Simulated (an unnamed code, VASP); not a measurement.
**Two plane-wave programs on ZnSe**

INCAR

```
SYSTEM = ZnSe
ALGO = Normal ; DIPOL = 0.5 0.5 0.376
EDIFF = 1E-6 ; ENCUT = 400
GGA = PE ; GGA_COMPAT = .False.
IDIPOL = 3 ; ISIF = 2
ISMEAR = 0 ; IVDW = 12
LASPH = .True. ; LCHARG = .False.
LDIPOL = .True. ; LREAL = .False.
LWAVE = .False. ; NBANDS = 26
NELM = 120 ; NELMDL = -8
PREC = Accurate ; SIGMA = 0.05
```

The input KPOINTS:

```
k-points
0
Gamma
  9 9 1
  0 0 0
```

Contents of POSCAR:

```
ZnSe
1.0
    4.0653986878      0.0000000000      0.0000000000
   -2.0326993439      3.5207385402      0.0000000000
    0.0000000000      0.0000000000     18.0124955891
Zn Se
2 2
Direct
    0.3333333333      0.6666666667      0.2640526834
    0.7777777778      0.5555555556      0.5031227097
    0.6666666667      0.3333333333      0.2498265705
    0.4444444444      0.8888888889      0.4888965969
```

Input for the unnamed code:

```yaml
crystal:
  lattice:
    - [4.0653986878, 0.0, 0.0]
    - [-2.0326993439, 3.5207385402, 0.0]
    - [0.0, 0.0, 18.0124955891]
  atoms:
    - { symbol: Zn, position: [0.3333333333, 0.6666666667, 0.2640526834] }
    - { symbol: Se, position: [0.6666666667, 0.3333333333, 0.2498265705] }
    - { symbol: Zn, position: [0.7777777778, 0.5555555556, 0.5031227097] }
    - { symbol: Se, position: [0.4444444444, 0.8888888889, 0.4888965969] }
basis:
  ecutwfc: 420
kpoints:
  mp_grid: { grid: [9, 9, 1] }
hamiltonian:
  xc: pbe
  pseudopotentials: { kind: paw, paw: { folder: soft_1 } }
  dispersion: d3bj
scf:
  occupations: { method: gaussian, width: 0.05 }
output:
  forces: true
  eigenvalues: true
efield:
  axis: 3
  dipole_correction: true
  ramp_width: 0.04
```

Alike in both runs: task single point; functional PBE; dispersion D3(BJ); k mesh 9 × 9 × 1; occupations gaussian, width 0.05 eV; no spin polarisation.

|  | VASP | unnamed code |
| --- | --- | --- |
| version | VASP 6.6.1 | unnamed code |
| potentials or method | VASP PAW PBE potentials, release 64 (Zn, Se) | scalar-relativistic, plane waves, PAW |
| plane-wave cutoff (eV) | 400 | 420 |
| valence electrons in the cell | 36 | 56 |

|  | VASP | unnamed code | unnamed code less VASP |
| --- | --- | --- | --- |
| gap on the k mesh at the Fermi level (eV) | 1.28 | 1.27 | -0.002 |
| least direct gap on the mesh (eV) | 1.28 | 1.27 | -0.002 |
| rms of the force components (eV/Å) | 0.044 | 0.043 | -0.0011 |

VASP's potentials hold 36 valence electrons a cell and the unnamed code's 56, so a difference there can come from the potentials and not from the codes.

How long it took:

|  | unnamed code | VASP |
| --- | --- | --- |
| wall time | 32 s | not given |
| run on | 1 thread | 1 core |
| processor | Arm Neoverse V1 | Intel Xeon 8259CL |
| launch command | `dft run input.yaml --threads 1 --pin off --max-ram 3072MiB --backend cpu --events-out ev --progress --plain --runs-dir out` | `mpirun -np 1 vasp_std > vasp.out` |

Each time is that of a single run on a shared host, so it is rough. A time includes anything else that the run computed. The unnamed code was a development build. These times show the scale of the cost.
